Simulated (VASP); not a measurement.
# ZrCo3C2 in VASP: single point with r2SCAN

Aim: the single point of ZrCo3C2 with r2SCAN.

All numbers are computed with VASP 6.6.1; they aren't measurements. Logs are shortened: lines on timing, memory, paths and dates and some standing lists are left out, and cuts for length are marked.

### 1 The cell of the first run

The typed cell holds 6 atoms: a = 4.836 Å, b = 4.836 Å, c = 3.026 Å, α = 90.00°, β = 90.00°, γ = 60.00°.

### 2 Single point, r2SCAN

POSCAR

```
ZrCo3C2
1.0
    2.4177640000      4.1876890000      0.0000000000
   -2.4177640000      4.1876890000      0.0000000000
    0.0000000000      0.0000000000      3.0258100000
Zr Co C
1 3 2
Direct
    0.0000000000      0.0000000000      0.0000000000
    0.5000000000      0.5000000000      0.5000000000
    0.5000000000      0.0000000000      0.5000000000
    0.0000000000      0.5000000000      0.5000000000
    0.3333000000      0.3334000000      0.0000000000
    0.6666000000      0.6667000000      0.0000000000
```

INCAR.step1

```
SYSTEM = ZrCo3C2
PREC = Accurate ; ENCUT = 520
ISMEAR = 0 ; SIGMA = 0.0871
LREAL = .FALSE. ; LASPH = .TRUE.
NELM = 100 ; NBANDS = 32
GGA = PE ; ALGO = Normal
EDIFF = 1E-4 ; LWAVE = .TRUE.
LCHARG = .FALSE.
```

INCAR.step2

```
SYSTEM = ZrCo3C2
PREC = Accurate ; ENCUT = 520
EDIFF = 1E-6 ; ISMEAR = 0
SIGMA = 0.0871 ; LREAL = .FALSE.
LASPH = .TRUE. ; NELM = 100
ALGO = Normal ; ISIF = 2
LWAVE = .FALSE. ; LCHARG = .FALSE.
METAGGA = R2SCAN ; LMIXTAU = .TRUE.
NBANDS = 32 ; ISTART = 1
```

KPOINTS

```
Automatic mesh
0
G
  8 8 11
  0 0 0
```

Potentials or basis: VASP PAW PBE potentials, release 64 (Zr_sv, Co, C).

The run is started by

```bash
cat potpaw_PBE.64/Zr_sv/POTCAR potpaw_PBE.64/Co/POTCAR potpaw_PBE.64/C/POTCAR > POTCAR
cp INCAR.step1 INCAR
mpirun -np 1 vasp_std > vasp.out
cp INCAR.step2 INCAR
mpirun -np 1 vasp_std > vasp.out
```

OUTCAR:

```text
SYSTEM = ZrCo3C2
   PREC = Accurate
   ENCUT = 520
   EDIFF = 1E-6
   ISMEAR = 0
   LREAL = .FALSE.
   LASPH = .TRUE.
   NELM = 100
   ISIF = 2
   METAGGA = R2SCAN
   ISTART = 1

 ion  position               nearest neighbor table
   1  0.000  0.000  0.000-   6 2.79   5 2.79   6 2.79   5 2.79   6 2.79   5 2.79   3 2.85   4 2.85
                             4 2.85   3 2.85   4 2.85   3 2.85   4 2.85   3 2.85   2 2.85   2 2.85
   2  0.500  0.500  0.500-   5 2.06   6 2.06   5 2.06   6 2.06   3 2.42   4 2.42   3 2.42   4 2.42
                             1 2.85   1 2.85   1 2.85   1 2.85
   3  0.500  0.000  0.500-   6 2.06   6 2.06   5 2.06   5 2.06   2 2.42   2 2.42   4 2.42   4 2.42
                             1 2.85   1 2.85   1 2.85   1 2.85
   4  0.000  0.500  0.500-   5 2.06   5 2.06   6 2.06   6 2.06   2 2.42   2 2.42   3 2.42   3 2.42
                             1 2.85   1 2.85   1 2.85   1 2.85
   5  0.333  0.333  0.000-   2 2.06   2 2.06   4 2.06   4 2.06   3 2.06   3 2.06   1 2.79   1 2.79
                             1 2.79
   6  0.667  0.667  0.000-   2 2.06   2 2.06   3 2.06   3 2.06   4 2.06   4 2.06   1 2.79   1 2.79
                             1 2.79

  LATTYP: Found a hexagonal cell.
 ALAT       =     4.8355270571
 C/A-ratio  =     0.6257456456

  Lattice vectors:

 A1 = (   2.4177640000,  -4.1876890000,   0.0000000000)
 A2 = (   2.4177640000,   4.1876890000,   0.0000000000)
 A3 = (   0.0000000000,   0.0000000000,   3.0258100000)

Analysis of symmetry for initial positions (statically):
=====================================================================
 Subroutine PRICEL returns:
 Original cell was already a primitive cell.

 Routine SETGRP: Setting up the symmetry group for a
 hexagonal supercell.

 Subroutine GETGRP returns: Found  4 space group operations
 (whereof  4 operations were pure point group operations)
 out of a pool of 24 trial point group operations.

The static configuration has the point symmetry C_2v.

Analysis of symmetry for dynamics (positions and initial velocities):
=====================================================================
 Subroutine PRICEL returns:
 Original cell was already a primitive cell.

 Routine SETGRP: Setting up the symmetry group for a
 hexagonal supercell.

 Subroutine GETGRP returns: Found  4 space group operations
 (whereof  4 operations were pure point group operations)
 out of a pool of 24 trial point group operations.

The dynamic configuration has the point symmetry C_2v.

 Subroutine INISYM returns: Found  4 space group operations
 (whereof  4 operations are pure point group operations),
 and found     1 'primitive' translations

----------------------------------------------------------------------------------------

                                     Primitive cell

  volume of cell :      61.2717

  direct lattice vectors                    reciprocal lattice vectors
     2.417764000  4.187689000  0.000000000     0.206802649  0.119397596  0.000000000
    -2.417764000  4.187689000  0.000000000    -0.206802649  0.119397596  0.000000000
     0.000000000  0.000000000  3.025810000     0.000000000  0.000000000  0.330490018

  length of vectors
     4.835527057  4.835527057  3.025810000     0.238795146  0.238795146  0.330490018

  position of ions in fractional coordinates (direct lattice)
     0.000000000  0.000000000  0.000000000
     0.500000000  0.500000000  0.500000000
     0.500000000  0.000000000  0.500000000
     0.000000000  0.500000000  0.500000000
     0.333300000  0.333400000  0.000000000
     0.666600000  0.666700000  0.000000000

  ion indices of the primitive-cell ions
   primitive index   ion index
                 1           1
                 2           2
                 3           3
                 4           4
                 5           5
                 6           6

----------------------------------------------------------------------------------------

 KPOINTS: Automatic mesh

Automatic generation of k-mesh.
 Grid dimensions read from file:
 generate k-points for:    8    8   11

 Generating k-lattice:

  Cartesian coordinates                     Fractional coordinates (reciprocal lattice)
     0.025850331  0.014924700  0.000000000     0.125000000  0.000000000  0.000000000
    -0.025850331  0.014924700  0.000000000     0.000000000  0.125000000  0.000000000
     0.000000000  0.000000000  0.030044547     0.000000000  0.000000000  0.090909091

  Length of vectors
     0.029849393  0.029849393  0.030044547

  Shift w.r.t. Gamma in fractional coordinates (k-lattice)
     0.000000000  0.000000000  0.000000000

 Subroutine IBZKPT returns following result:
 ===========================================

 Found    126 irreducible k-points:

 Following reciprocal coordinates:
            Coordinates               Weight
  0.000000  0.000000  0.000000      1.000000
  0.125000 -0.000000  0.000000      4.000000
  0.125000  0.125000  0.000000      2.000000
  0.250000 -0.000000  0.000000      4.000000
  0.250000  0.250000  0.000000      2.000000
  0.375000  0.000000  0.000000      4.000000
[... 16 lines left out ...]
  0.125000 -0.000000  0.090909      8.000000
  0.125000  0.125000  0.090909      4.000000
 [... further k-points ...]
   k-points           NKPTS =    126   k-points in BZ     NKDIM =    126   number of bands    NBANDS=     32
   number of dos      NEDOS =    301   number of ions     NIONS =      6
   total plane-waves  NPLWV =  31104
   dimension x,y,z NGX =    36 NGY =   36 NGZ =   24
   dimension x,y,z NGXF=    72 NGYF=   72 NGZF=   48
   ions per type =               1   3   2
   NGX,Y,Z   is equivalent  to a cutoff of  12.38, 12.38, 13.19 a.u.
   NGXF,Y,Z  is equivalent  to a cutoff of  24.75, 24.75, 26.37 a.u.
 SYSTEM =  ZrCo3C2
   PREC   = accura    normal or accurate (medium, high low for compatibility)
   ISTART =      1    job   : 0-new  1-cont  2-samecut
   ICHARG =      0    charge: 1-file 2-atom 10-const
   ISPIN  =      1    spin polarized calculation?
   LNONCOLLINEAR =      F non collinear calculations
   LSORBIT =      F    spin-orbit coupling
   LASPH  =      T    aspherical Exc in radial PAW
   ENCUT  =  520.0 eV  38.22 Ry    6.18 a.u.   8.99  8.99  5.63*2*pi/ulx,y,z
   NELM   =    100;   NELMIN=  2; NELMDL=  0     # of ELM steps
   EDIFF  = 0.1E-05   stopping-criterion for ELM
   LREAL  =      F    real-space projection
   EDIFFG = 0.1E-04   stopping-criterion for IOM
   NSW    =      0    number of steps for IOM
   IBRION =     -1    ionic relax: 0-MD 1-quasi-New 2-CG
   NFREE  =      0    steps in history (QN), initial steepest desc. (CG)
   ISIF   =      2    stress and relaxation
   ISYM   =      2    0-nonsym 1-usesym 2-fastsym
   POTIM  = 0.5000    time-step for ionic-motion
   TEBEG  =    0.0;   TEEND  =   0.0 temperature during run
   PSTRESS=    0.0 pullay stress
   NELECT =      47.0000    total number of electrons
   NUPDOWN=      -1.0000    fix difference up-down
   EMIN   =  10.00;   EMAX   =-10.00  energy-range for DOS
   EFERMI =   0.00;   METHOD = LEGACY
   ISMEAR =     0;   SIGMA  =   0.09  broadening in eV -4-tet -1-fermi 0-gaus
   EFERMI_NEDOS =   21; number of points for ismear=-14 and -15
   IALGO  =     38    algorithm
   IMIX   =      4    mixing-type and parameters
     AMIX     =   0.40;   BMIX     =  1.00
     AMIX_MAG =   1.60;   BMIX_MAG =  1.00
  volume/ion in A,a.u.               =      10.21        68.91
  Fermi-wavevector in a.u.,A,eV,Ry     =   1.498606  2.831955 30.556234  2.245820
  Thomas-Fermi vector in A             =   2.610343
   LORBIT       =      0    0 simple, 1 ext, 2 COOP (PROOUT), +10 PAW based schemes
   METAGGA = R2SCAN    functional components
   LHFCALC =     F    Hartree Fock is set to
   AEXX    =    0.0000 exact exchange contribution
   IVDW    =     0    specifies the selected vdW correction
   LEPSILON=     F    determine dielectric tensor
   LRPA    =     F    only Hartree local field effects (RPA)
 non-spin polarized calculation
 Gauss-broadening in eV      SIGMA  =   0.09
  energy-cutoff  :      520.00
  volume of cell :       61.27
 maximum number of plane-waves:      1667
   NGX = 17   NGY = 17   NGZ = 11

 number of electron      46.9999996 magnetization

 Free energy of the ion-electron system (eV)
  ---------------------------------------------------
  ext. energy  EPLUGINS =         0.00000000
  ---------------------------------------------------
  free energy    TOTEN  =       -82.23072686 eV

  energy without entropy =      -82.21622005  energy(sigma->0) =      -82.22347345

 E-fermi :  11.3785     XC(G=0): -14.2856

 val. band max:       11.3750929851   @ k =  -0.1250   0.1250   0.2727
 cond. band min:      11.3891350579   @ k =   0.3750   0.1250   0.4545
 fundamental gap:      0.0140420728
 Fermi energy:        11.3784913181

 k-point     1 :       0.0000    0.0000    0.0000
  band No.  band energies     occupation
      1     -39.7568      2.00000
      2     -17.1868      2.00000
      3     -17.1868      2.00000
      4     -16.5174      2.00000
      5      -3.6985      2.00000
      6       0.0659      2.00000
[... 24 lines left out ...]
     31      16.0831      0.00000
     32      16.2287      0.00000

 k-point     2 :       0.1250   -0.0000    0.0000
  band No.  band energies     occupation
      1     -39.7566      2.00000
      2     -17.1919      2.00000
      3     -17.1881      2.00000
      4     -16.5177      2.00000
      5      -3.5868      2.00000
      6      -0.1908      2.00000
[... 24 lines left out ...]
     31      15.7322      0.00000
     32      16.5165      0.00000
[... 733 lines left out ...]
     31      15.8288      0.00000
     32      16.1474      0.00000

 k-point    24 :       0.1250    0.1250    0.0909
  band No.  band energies     occupation
      1     -39.7490      2.00000
      2     -17.1836      2.00000
      3     -17.1800      2.00000
      4     -16.5933      2.00000
      5      -3.4702      2.00000
      6      -0.2181      2.00000
[... 24 lines left out ...]
     31      15.8292      0.00000
     32      16.1474      0.00000

 [... further k-points ...]

------------------------ aborting loop because EDIFF is reached ----------------------------------------

  FORCE on cell =-STRESS in cart. coord.  units (eV):
  Direction    XX          YY          ZZ          XY          YZ          ZX
  --------------------------------------------------------------------------------------
  -------------------------------------------------------------------------------------
  Total       -3.5287072     -3.5264298     -8.3335333      0.0000000      0.0000000      0.0000000
  in kB      -92.2712116    -92.2116614   -217.9113132      0.0000000      0.0000000      0.0000000
  external PRESSURE =    -134.1313954 kB  Pullay stress =       0.0000000 kB

 VOLUME and BASIS-vectors are now :
 -----------------------------------------------------------------------------
  energy-cutoff  :      520.00
  volume of cell :       61.27
      direct lattice vectors                 reciprocal lattice vectors
     2.417764000  4.187689000  0.000000000     0.206802649  0.119397596  0.000000000
    -2.417764000  4.187689000  0.000000000    -0.206802649  0.119397596  0.000000000
     0.000000000  0.000000000  3.025810000     0.000000000  0.000000000  0.330490018

 POSITION                                       TOTAL-FORCE (eV/Angst)
 -----------------------------------------------------------------------------------
      0.00000      0.00000      0.00000        -0.000245      0.000000      0.000000
      0.00000      4.18769      1.51290        -0.000632      0.000000      0.000000
      1.20888      2.09384      1.51290        -0.000395     -0.000136      0.000000
     -1.20888      2.09384      1.51290        -0.000395      0.000136      0.000000
     -0.00024      2.79193      0.00000         0.000834     -0.001316      0.000000
     -0.00024      5.58345      0.00000         0.000834      0.001316      0.000000
 -----------------------------------------------------------------------------------
    total drift:                               -0.000027      0.000000      0.000000

  FREE ENERGIE OF THE ION-ELECTRON SYSTEM (eV)
  ---------------------------------------------------
  free  energy   TOTEN  =       -82.2307268577 eV

  energy  without entropy=      -82.2162200480  energy(sigma->0) =      -82.22347345
```

Wall time 14 min (1 thread of Intel Xeon 8259CL, shared host); peak memory 0.35 GiB.

Results:

```yaml
Free_energy: -82.2307 eV
Pressure: -13.4 GPa
Band_gap_on_the_k_mesh: zero (an odd number of electrons rules out a gap without spin polarisation)
```

Caveat: the cell stands under tension; the PAW data sets were made with another functional, which shifts forces and pressure a little; the run has no spin polarisation. Spin polarisation is off, so any magnetic state and its effect on volume and gap are missing.
